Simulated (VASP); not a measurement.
# CdBr in VASP: notebook, part 2 of 2

VASP 6.6.1.

**3. Single point, PBE (30.74 Å³/atom)**

This run uses another cell than the first one, of 30.74 Å³/atom.

Input file INCAR:

```
SYSTEM = CdBr
  PREC = Accurate
  ENCUT = 520
  EDIFF = 1E-7
  ISMEAR = -1
  SIGMA = 0.05
  LREAL = .FALSE.
  LASPH = .TRUE.
  NELM = 60
  ALGO = Normal
  ISIF = 2
  LWAVE = .FALSE.
  LCHARG = .FALSE.
  GGA = PE
  NBANDS = 16
```

Input file KPOINTS:

```
regular mesh
0
G
  8 8 8
  0 0 0
```

Input file POSCAR:

```
CdBr
1.0
    0.0000000000      3.1326492897      3.1326492897
    3.1326492897      0.0000000000      3.1326492897
    3.1326492897      3.1326492897      0.0000000000
Cd Br
1 1
Direct
    0.0000000000      0.0000000000      0.0000000000
    0.5000000000      0.5000000000      0.5000000000
```

Potentials or basis: VASP PAW PBE potentials, release 64 (Cd, Br).

Started as:

```bash
cat potpaw_PBE.64/Cd/POTCAR potpaw_PBE.64/Br/POTCAR > POTCAR
mpirun -np 1 vasp_std > vasp.out
```

OUTCAR:

```text
SYSTEM = CdBr
   PREC = Accurate
   ENCUT = 520
   EDIFF = 1E-7
   ISMEAR = -1
   LREAL = .FALSE.
   LASPH = .TRUE.
   NELM = 60
   ISIF = 2
   GGA = PE

 ion  position               nearest neighbor table
   1  0.000  0.000  0.000-   2 3.13   2 3.13   2 3.13   2 3.13   2 3.13   2 3.13
   2  0.500  0.500  0.500-   1 3.13   1 3.13   1 3.13   1 3.13   1 3.13   1 3.13

  LATTYP: Found a face centered cubic cell.
 ALAT       =     6.2652985794

  Lattice vectors:

[... 192 lines left out ...]
      6      -6.7472      2.00000
[... 433 lines left out ...]
      3      -6.7904      2.00000
      4      -6.7598      2.00000
      5      -6.6855      2.00000
      6      -6.6784      2.00000
[... 8 lines left out ...]
     15      10.5509      0.00000
     16      12.8267      0.00000

 [... further k-points ...]
[... 5 lines left out ...]
  --------------------------------------------------------------------------------------
  -------------------------------------------------------------------------------------
  Total       -0.1577387     -0.1577387     -0.1577387     -0.0000000      0.0000000      0.0000000
  in kB       -4.1103945     -4.1103945     -4.1103945     -0.0000000      0.0000000      0.0000000
  external PRESSURE =      -4.1103945 kB  Pullay stress =       0.0000000 kB

 VOLUME and BASIS-vectors are now :
 -----------------------------------------------------------------------------
  energy-cutoff  :      520.00
  volume of cell :       61.48
      direct lattice vectors                 reciprocal lattice vectors
     0.000000000  3.132649290  3.132649290    -0.159609313  0.159609313  0.159609313
     3.132649290  0.000000000  3.132649290     0.159609313 -0.159609313  0.159609313
     3.132649290  3.132649290  0.000000000     0.159609313  0.159609313 -0.159609313

 POSITION                                       TOTAL-FORCE (eV/Angst)
 -----------------------------------------------------------------------------------
      0.00000      0.00000      0.00000        -0.000000     -0.000000     -0.000000
      3.13265      3.13265      3.13265         0.000000      0.000000      0.000000
 -----------------------------------------------------------------------------------
    total drift:                                0.000000      0.000000      0.000000

  FREE ENERGIE OF THE ION-ELECTRON SYSTEM (eV)
  ---------------------------------------------------
  free  energy   TOTEN  =        -3.0566431622 eV

  energy  without entropy=       -3.0490514649  energy(sigma->0) =       -3.05284731
```

stdout:

```text
POSCAR found type information on POSCAR CdBr
 POSCAR found :  2 types and       2 ions
 scaLAPACK will be used
 LDA part: xc-table for (Slater+PW92), standard interpolation
 POSCAR, INCAR and KPOINTS ok, starting setup
 FFT: planning ... GRIDC
 FFT: planning ... GRID_SOFT
 FFT: planning ... GRID
 WAVECAR not read
 entering main loop
```

Run time: 42 s. Hardware: 1 thread of AMD EPYC 7R43 (Zen 3), shared host; peak memory 0.17 GiB.

What came out:

```yaml
Free_energy: -3.0566 eV
Pressure: -0.4 GPa
Band_gap_on_the_k_mesh: zero (an odd number of electrons rules out a gap without spin polarisation)
```

Levels at points of the mesh, in eV from the Fermi level:
```csv
k point,band 6,band 7,band 8,band 9,band 10,band 11,band 12,band 13,band 14,band 15
"(0.00, 0.00, 0.00)",-8.44,-3.33,-3.33,-3.33,-2.51,7.11,7.11,7.11,7.15,7.15
"(0.50, 0.00, 0.00)",-8.38,-5.62,-3.07,-3.07,1.52,1.75,4.03,4.03,8.66,10.55
"(0.50, 0.50, 0.00)",-8.30,-4.97,-3.96,-3.96,-1.64,4.56,5.34,6.64,6.64,11.30
```

Caveat: an odd number of electrons without spin polarisation forces a metal; a magnetic or distorted state may lie lower.

**4. Single point, PBE (atoms moved at random)**

Input file INCAR:

```
ALGO = Normal
EDIFF = 1E-6
ENCUT = 520
GGA = PE
ISIF = 2
ISMEAR = -1
LASPH = T
LCHARG = T
LELF = T
LREAL = F
LVHAR = T
LWAVE = F
NBANDS = 16
NELM = 60
PREC = Accurate
SIGMA = 0.05
```

Input file KPOINTS:

```
k-points
0
Gamma
  8 8 8
```

Input file POSCAR:

```
CdBr
1.0
    0.0000000000      3.0723910300      3.0723910300
    3.0723910300      0.0000000000      3.0723910300
    3.0723910300      3.0723910300      0.0000000000
Cd Br
1 1
Direct
    0.0021810000      0.0051800000      0.0169940000
    0.4980280000      0.5049840000      0.4974010000
```

Started as:

```bash
cat potpaw_PBE.64/Cd/POTCAR potpaw_PBE.64/Br/POTCAR > POTCAR
mpirun -np 1 vasp_std > vasp.out
```

It took 3.6 min on 1 thread of AMD EPYC 7R43 (Zen 3), shared host; peak memory 0.35 GiB.

Results (log left out):

```yaml
Free_energy: -3.0440 eV
Pressure: 1.3 GPa
Largest_force: 0.108 eV/Å
Band_gap_on_the_k_mesh: zero (an odd number of electrons rules out a gap without spin polarisation)
```

Forces on the atoms (eV/Å):
```
Cd  -0.068 -0.082 -0.015
Br   0.068  0.082  0.015
```

Stress tensor (GPa, compression positive):
```
 1.28 -0.02  0.00
-0.02  1.32  0.00
 0.00  0.00  1.21
```

Levels at points of the mesh, in eV from the Fermi level:
```tsv
k point	band 6	band 7	band 8	band 9	band 10	band 11	band 12	band 13
(0.00, 0.00, 0.00)	-8.61	-3.59	-3.59	-3.59	-2.62	6.81	6.85	6.98
(0.50, 0.00, 0.00)	-8.53	-6.04	-3.28	-3.28	1.32	1.94	3.90	3.91
(0.00, 0.50, 0.00)	-8.53	-6.04	-3.28	-3.28	1.32	1.94	3.90	3.91
(0.00, 0.00, 0.50)	-8.53	-6.03	-3.28	-3.27	1.30	1.95	3.89	3.90
(0.50, 0.50, 0.50)	-8.53	-6.03	-3.28	-3.27	1.29	1.96	3.88	3.89
(0.50, 0.50, 0.00)	-8.44	-5.41	-4.30	-4.29	-1.78	4.30	5.47	6.81
(0.00, 0.50, 0.50)	-8.44	-5.41	-4.30	-4.29	-1.78	4.32	5.47	6.81
(0.50, 0.00, 0.50)	-8.44	-5.42	-4.30	-4.29	-1.78	4.32	5.47	6.81
```

Caveat: the cell differs from its parent crystal (atoms moved at random); an odd number of electrons without spin polarisation forces a metal; a magnetic or distorted state may lie lower.

**5. The runs side by side**

```csv
cell,gap on the mesh (eV),pressure (GPa)
"a = 4.402 Å, angles 60.0°, 2 atoms, atomic positions A",none,0.1
"a = 4.430 Å, angles 60.0°, 2 atoms, atomic positions A",none,-0.4
"a = 4.345 Å, angles 60.0°, 2 atoms, atomic positions B",none,1.3
```

Alike in all rows: task single point; level PBE; potentials or basis VASP PAW PBE potentials, release 64 (Cd, Br); no spin polarisation; k mesh 8 × 8 × 8; cutoff (eV) 520; smearing fermi-dirac 0.05 eV.

Caveats: an odd number of electrons without spin polarisation forces a metal; a magnetic or distorted state may lie lower.

Absolute energies hang on the potentials; compare differences alone.
